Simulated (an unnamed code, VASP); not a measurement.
**SiNi in VASP and in the unnamed code**

INCAR

```
ALGO     = Normal         # electronic algorithm
EDIFF    = 1E-6           # SCF threshold, eV
ENCUT    = 600            # plane-wave cutoff, eV
GGA      = PE             # functional
GGA_COMPAT= F            
ISIF     = 2              # what is computed and relaxed
ISMEAR   = 0              # smearing method
IVDW     = 12             # dispersion correction
LASPH    = T              # aspherical terms in the spheres
LCHARG   = F              # write CHGCAR
LREAL    = F              # projectors in reciprocal space
LWAVE    = F              # write WAVECAR
NBANDS   = 38             # bands
NELM     = 120            # most SCF steps
PREC     = Accurate       # precision mode
SIGMA    = 0.1            # smearing width, eV
```

Contents of KPOINTS:

```
k-points
0
Gamma
  4 6 4
```

The input POSCAR:

```
SiNi
1.0
    5.1400000000      0.0000000000      0.0000000000
    0.0000000000      3.3300000000      0.0000000000
    0.0000000000      0.0000000000      5.5800000000
Ni Si
4 4
Direct
    0.0080000000      0.2500000000      0.1880000000
    0.4920000000      0.7500000000      0.6880000000
    0.9920000000      0.7500000000      0.8120000000
    0.5080000000      0.2500000000      0.3120000000
    0.1790000000      0.2500000000      0.5820000000
    0.3210000000      0.7500000000      0.0820000000
    0.8210000000      0.7500000000      0.4180000000
    0.6790000000      0.2500000000      0.9180000000
```

Input for the unnamed code:

```yaml
crystal:
  lattice:
    - [5.14, 0.0, 0.0]
    - [0.0, 3.33, 0.0]
    - [0.0, 0.0, 5.58]
  atoms:
    - { symbol: Ni, position: [0.008, 0.25, 0.188] }
    - { symbol: Ni, position: [0.492, 0.75, 0.688] }
    - { symbol: Ni, position: [0.992, 0.75, 0.812] }
    - { symbol: Ni, position: [0.508, 0.25, 0.312] }
    - { symbol: Si, position: [0.179, 0.25, 0.582] }
    - { symbol: Si, position: [0.321, 0.75, 0.082] }
    - { symbol: Si, position: [0.821, 0.75, 0.418] }
    - { symbol: Si, position: [0.679, 0.25, 0.918] }
basis:
  ecutwfc: 420
kpoints:
  mp_grid: { grid: [4, 6, 4] }
hamiltonian:
  xc: pbe
  dispersion: d3bj
  pseudopotentials: { kind: paw, paw: { folder: soft_1 } }
scf:
  occupations: { method: gaussian, width: 0.1 }
output:
  forces: true
  stress: true
  eigenvalues: true
```

Alike in both runs: task single point; functional PBE; dispersion D3(BJ); k mesh 4 × 6 × 4; occupations gaussian, width 0.1 eV; no spin polarisation.

|  | VASP | unnamed code |
| --- | --- | --- |
| version | VASP 6.6.1 | unnamed code |
| potentials or method | VASP PAW PBE potentials, release 64 (Ni, Si) | scalar-relativistic, plane waves, PAW |
| plane-wave cutoff (eV) | 600 | 420 |
| valence electrons in the cell | 56 | 88 |

```tsv
	VASP	unnamed code	unnamed code less VASP
gap on the k mesh at the Fermi level (eV)	none	none	-
pressure (GPa)	-1.8	-1.7	+0.02
traceless stress, the component that is largest in VASP (GPa)	1.83	1.78	-0.050
rms of the force components (eV/Å)	0.037	0.035	-0.0026
```

Atom by atom the forces differ by 0.005 eV/Å (rms over components). A gap of «none» marks a metal or a gap that the smearing closes. VASP's potentials hold 56 valence electrons a cell and the unnamed code's 88, so a difference there can come from the potentials and not from the codes.

Time and hardware:

- unnamed code: 1.5 s of wall time on 4 threads of an Intel Xeon 6975P-C (Granite Rapids), started by `dft run input.yaml --threads 4 --pin off --max-ram 12288MiB --backend cpu --events-out ev --progress --plain --runs-dir out`.

Each run was timed once on a shared host, so it is rough. A time includes anything else that the run computed. The unnamed code was a development build.
